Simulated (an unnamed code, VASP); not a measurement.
Zr2TiC3 in VASP and in the unnamed code

Contents of INCAR:

```
SYSTEM = Zr2TiC3
  PREC = Accurate
  ENCUT = 600
  EDIFF = 1E-7
  ISMEAR = 0
  SIGMA = 0.1
  LREAL = .False.
  LASPH = .True.
  NELM = 80
  ALGO = Normal
  ISIF = 3
  LWAVE = .False.
  LCHARG = .False.
  GGA = PE
  IBRION = 2
  NSW = 90
  EDIFFG = -0.04
```

Contents of KPOINTS:

```
Automatic mesh
0
Gamma
  6 6 2
  0 0 0
```

The input POSCAR:

```
Zr2TiC3
1.0
    3.4424098100      0.0000000000      0.0000000000
   -1.7212049100      2.9812143500      0.0000000000
    0.0000000000      0.0000000000      8.4321475300
Zr Ti C
2 1 3
Direct
    0.6666666700      0.3333333300      0.1666666700
    0.3333333300      0.6666666700      0.8333333300
    0.0000000000      0.0000000000      0.5000000000
    0.6666666700      0.3333333300      0.6666666700
    0.0000000000      0.0000000000      0.0000000000
    0.3333333300      0.6666666700      0.3333333300
```

Input for the unnamed code:

```yaml
crystal:
  lattice:
    - [3.44240981, 0.0, 0.0]
    - [-1.72120491, 2.98121435, 0.0]
    - [0.0, 0.0, 8.43214753]
  atoms:
    - { symbol: Zr, position: [0.66666667, 0.33333333, 0.16666667] }
    - { symbol: Zr, position: [0.33333333, 0.66666667, 0.83333333] }
    - { symbol: Ti, position: [0.0, 0.0, 0.5] }
    - { symbol: C, position: [0.66666667, 0.33333333, 0.66666667] }
    - { symbol: C, position: [0.0, 0.0, 0.0] }
    - { symbol: C, position: [0.33333333, 0.66666667, 0.33333333] }
basis:
  ecutwfc: 420
kpoints:
  mp_grid: { grid: [6, 6, 2] }
hamiltonian:
  xc: pbe
scf:
  occupations: { method: gaussian, width: 0.1 }
  lower_state_search: "off"
output:
  forces: true
  stress: true
  eigenvalues: true
relax:
  adjacent_minimum: "off"
  f_tol: 0.04
  max_steps: 70
  cell: { stress_tol: 0.4 }
```

Alike in both runs: task relaxation of cell and atoms; functional PBE; k mesh 6 × 6 × 2; occupations gaussian, width 0.1 eV; no spin polarisation.

|  | VASP | unnamed code |
| --- | --- | --- |
| version | VASP 6.6.1 | unnamed code |
| potentials or method | VASP PAW PBE potentials, release 64 (Zr_sv, Ti_sv, C) | scalar-relativistic, plane waves, PAW |
| plane-wave cutoff (eV) | 600 | 420 |
| valence electrons in the cell | 48 | 48 |

```tsv
	VASP	unnamed code	unnamed code less VASP
gap on the k mesh at the Fermi level, each at its own relaxed structure (eV)	none	none	-
relaxed volume (Å³/atom)	12.11	12.12	+0.015
relaxed length of the cell vector where the two differ most in proportion (Å)	3.256	3.258	+0.0021
```

A gap of «none» marks a metal or a gap that the smearing closes.

The k mesh is coarse, so the values compare programs but aren't converged. Noted on VASP's run: the volume moved by over 15 %.

How long it took:

- unnamed code: 7.8 s of wall time on 1 thread of an Intel Xeon 6975P-C (Granite Rapids), started by `dft run input.yaml --threads 1 --pin off --max-ram 2560MiB --backend cpu --events-out ev --progress --plain --runs-dir out`.

Each run was timed once on a shared host, so it is rough. The unnamed code's time covers its whole relaxation, of 6 steps. The unnamed code was a development build. These times show the scale of the cost.
